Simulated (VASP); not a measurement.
# AlN (P6_3/mmc) in VASP: further runs, part 2 of 2

VASP 6.6.1. Earlier steps stand in the parts before.

## (3) G0W0 quasiparticle levels, r2SCAN

POSCAR

```
AlN
1.0
    3.2923467877      0.0000000000      0.0000000000
   -1.6461733939      2.8512559562      0.0000000000
    0.0000000000      0.0000000000      4.1369586102
Al N
2 2
Direct
    0.3333333333      0.6666666667      0.2500000000
    0.6666666667      0.3333333333      0.7500000000
    0.6666666667      0.3333333333      0.2500000000
    0.3333333333      0.6666666667      0.7500000000
```

INCAR.step1

```
PREC = Accurate
ENCUT = 500
EDIFF = 1E-8
ISMEAR = 0
SIGMA = 0.01
LREAL = F
LASPH = T
NELM = 80
ALGO = Normal
LWAVE = T
LCHARG = F
METAGGA = R2SCAN
LMIXTAU = T
```

INCAR.step2

```
PREC = Accurate
ENCUT = 500
EDIFF = 1E-8
ISMEAR = 0
SIGMA = 0.01
LREAL = F
LASPH = T
NELM = 1
ALGO = Exact
LWAVE = T
LCHARG = F
METAGGA = R2SCAN
LMIXTAU = T
NBANDS = 59
LOPTICS = T
ISTART = 1
```

INCAR.step3

```
PREC = Accurate
ENCUT = 500
EDIFF = 1E-8
ISMEAR = 0
SIGMA = 0.01
LREAL = F
LASPH = T
ALGO = EVGW0
LWAVE = F
LCHARG = F
METAGGA = R2SCAN
LMIXTAU = T
NELMGW = 1
NBANDS = 59
ENCUTGW = 150.0
NOMEGA = 96
PRECFOCK = Fast
ISTART = 1
NBANDSGW = 16
OMEGAMAX = 20
```

KPOINTS

```
Automatic mesh
0
Gamma
  6 6 4
```

Potentials or basis: VASP PAW PBE potentials, release 64 (Al_GW, N_GW).

Command:

```console
$ cat potpaw_PBE.64/Al_GW/POTCAR potpaw_PBE.64/N_GW/POTCAR > POTCAR
$ cp INCAR.step1 INCAR
$ mpirun -np 1 vasp_std > vasp.out
$ cp INCAR.step2 INCAR
$ mpirun -np 1 vasp_std > vasp.out
$ cp INCAR.step3 INCAR
$ mpirun -np 1 vasp_std > vasp.out
```

OUTCAR:

```text
PREC = Accurate
   ENCUT = 500
   EDIFF = 1E-8
   ISMEAR = 0
   LREAL = F
   LASPH = T
   METAGGA = R2SCAN
   NELMGW = 1
   ENCUTGW = 150.0
   PRECFOCK = Fast
   ISTART = 1

 ion  position               nearest neighbor table
   1  0.333  0.667  0.250-   3 1.90   3 1.90   3 1.90   4 2.07   4 2.07
   2  0.667  0.333  0.750-   4 1.90   4 1.90   4 1.90   3 2.07   3 2.07
   3  0.667  0.333  0.250-   1 1.90   1 1.90   1 1.90   2 2.07   2 2.07
   4  0.333  0.667  0.750-   2 1.90   2 1.90   2 1.90   1 2.07   1 2.07

  LATTYP: Found a hexagonal cell.
 ALAT       =     3.2923467877
 C/A-ratio  =     1.2565379278

  Lattice vectors:

 A1 = (   3.2923467877,   0.0000000000,   0.0000000000)
 A2 = (  -1.6461733939,   2.8512559562,   0.0000000000)
 A3 = (   0.0000000000,   0.0000000000,   4.1369586102)

Analysis of symmetry for initial positions (statically):
=====================================================================
 Subroutine PRICEL returns:
 Original cell was already a primitive cell.

 Routine SETGRP: Setting up the symmetry group for a
 hexagonal supercell.

 Subroutine GETGRP returns: Found 24 space group operations
 (whereof 12 operations were pure point group operations)
 out of a pool of 24 trial point group operations.

The static configuration has the point symmetry D_3d.
 The point group associated with its full space group is D_6h.

Analysis of symmetry for dynamics (positions and initial velocities):
=====================================================================
 Subroutine PRICEL returns:
 Original cell was already a primitive cell.

 Routine SETGRP: Setting up the symmetry group for a
 hexagonal supercell.

 Subroutine GETGRP returns: Found 24 space group operations
 (whereof 12 operations were pure point group operations)
[... 101 lines left out ...]
   ENCUT  =  500.0 eV  36.75 Ry    6.06 a.u.   6.00  6.00  7.54*2*pi/ulx,y,z
   NELM   =     60;   NELMIN=  2; NELMDL=  0     # of ELM steps
   EDIFF  = 0.1E-07   stopping-criterion for ELM
   LREAL  =      F    real-space projection
   EDIFFG = 0.1E-06   stopping-criterion for IOM
   NSW    =      0    number of steps for IOM
   IBRION =     -1    ionic relax: 0-MD 1-quasi-New 2-CG
   NFREE  =      0    steps in history (QN), initial steepest desc. (CG)
   ISIF   =      0    stress and relaxation
   ISYM   =      3    0-nonsym 1-usesym 2-fastsym
   POTIM  = 0.5000    time-step for ionic-motion
   TEBEG  =    0.0;   TEEND  =   0.0 temperature during run
   PSTRESS=    0.0 pullay stress
   NELECT =      16.0000    total number of electrons
   NUPDOWN=      -1.0000    fix difference up-down
   EMIN   =  10.00;   EMAX   =-10.00  energy-range for DOS
   EFERMI =   0.00;   METHOD = LEGACY
   ISMEAR =     0;   SIGMA  =   0.01  broadening in eV -4-tet -1-fermi 0-gaus
   EFERMI_NEDOS =   21; number of points for ismear=-14 and -15
   IALGO  =     38    algorithm
   IMIX   =      4    mixing-type and parameters
     AMIX     =   0.40;   BMIX     =  1.00
     AMIX_MAG =   1.60;   BMIX_MAG =  1.00
  volume/ion in A,a.u.               =       9.71        65.52
  Fermi-wavevector in a.u.,A,eV,Ry     =   1.218168  2.302004 20.190137  1.483933
  Thomas-Fermi vector in A             =   2.353464
   LORBIT       =      0    0 simple, 1 ext, 2 COOP (PROOUT), +10 PAW based schemes
   METAGGA = R2SCAN    functional components
   LHFCALC =     T    Hartree Fock is set to
   PRECFOCK=fast      Normal, Fast or Accurate (Low or Medium for compatibility)
   ENCUT4O =  -1.0   cutoff for four orbital integrals eV
   NKREDX  =     1    reduce k-point grid by
   NKREDY  =     1    reduce k-point grid by
   NKREDZ  =     1    reduce k-point grid by
   AEXX    =    1.0000 exact exchange contribution
   HFSCREEN=    0.0000 screening length (either q_TF or 0.3 A-1)
   HFSCREENC=   0.0000 screening length for correlation (either q_TF or 0.3 A-1)
   ENCUTFOCK=  -1.0 apply spherical cutoff to Coloumb kernel
   IVDW    =     0    specifies the selected vdW correction
   LEPSILON=     F    determine dielectric tensor
   LRPA    =     F    only Hartree local field effects (RPA)
   LRPAFORCE           =     F    calculate RPA forces
   ENCUTGW             = 150.0    cutoff for response function in eV
   ENCUTGWSOFT         = 120.0    soft cutoff for Coulomb kernel in GW response function in eV
   ENCUTLF             =  -1.0    cutoff for local field effects
   NELMGW              =     1    number of iterations in solving QP/BSE equation
   NELMHF              =     1    number of iterations in the inner HF iteration
   NKREDLFX            =     1    NKREDLFY  =   1   NKREDLFZ  =   1
 non-spin polarized calculation
 Gauss-broadening in eV      SIGMA  =   0.01
  energy-cutoff  :      500.00
  volume of cell :       38.83
 maximum number of plane-waves:      1002
  NGX = 14; NGY = 14; NGZ = 18
   NGX = 13   NGY = 13   NGZ = 15
 maximum number of plane-waves:       176
 NGX is ok and might be reduce to    14

 QP shifts <psi_nk| G(iteration)W_0 |psi_nk>: iteration 1
 for sc-GW calculations column KS-energies equals QP-energies in previous step
 and V_xc(KS)=  KS-energies - (<T + V_ion + V_H > + <T+V_H+V_ion>^1  + <V_x>^1)

 k-point   1 :       0.0000    0.0000    0.0000
  band No.  KS-energies  QP-energies   sigma(KS)   V_xc(KS)     V^pw_x(r,r')   Z            occupation Imag(sigma)

      1     -10.9263     -11.5535     -16.9414     -16.1211     -25.0989       0.7647       2.0000       1.3592
      2      -7.1486      -7.3616     -18.5440     -18.2660     -26.4204       0.7663       2.0000       0.9341
      3      -0.2809      -1.0882     -15.0969     -14.0203     -19.5201       0.7498       2.0000       0.1114
      4       3.4309       2.9113     -16.8259     -16.1683     -20.4745       0.7902       2.0000       0.0529
      5       3.4309       2.9113     -16.8259     -16.1683     -20.4745       0.7902       2.0000       0.0529
      6       5.2036       4.8424     -17.3415     -16.8905     -20.6619       0.8007       2.0000       0.0434
[... 395 lines left out ...]
      2      -8.1282      -8.4235     -18.2450     -17.8615     -26.2094       0.7701       2.0000       1.0504
      3      -0.1828      -1.0015     -15.1350     -14.0469     -19.4610       0.7524       2.0000       0.1043
      4      -0.1828      -1.0015     -15.1350     -14.0469     -19.4610       0.7524       2.0000       0.1043
      5       1.5696       0.7210     -14.9802     -13.8918     -18.6912       0.7798       2.0000       0.0692
      6       1.5696       0.7210     -14.9802     -13.8918     -18.6912       0.7798       2.0000       0.0692
[... 8 lines left out ...]
     15      20.7907      21.5313      -8.4908      -9.4139      -3.3945       0.8024       0.0000      -0.1287
     16      20.7907      21.5313      -8.4908      -9.4139      -3.3945       0.8024       0.0000      -0.1287
```

Run time: 6.7 min. Hardware: 1 thread of Intel Xeon Platinum 8488C (Sapphire Rapids), shared host; peak memory 0.6 GiB.

What came out:

| Item | Value |
| --- | --- |
| Quasiparticle gap | 5.08 eV |
| Least direct quasiparticle gap | 5.08 eV |
| Band gap of the starting levels on the mesh | 4.05 eV |
| Least direct gap of the starting levels on the mesh | 4.05 eV |

Caveat: the k points lie up to 0.38 Å⁻¹ apart; bands, screening cutoff and mesh are small and nothing is extrapolated, so the quasiparticle values aren't converged.
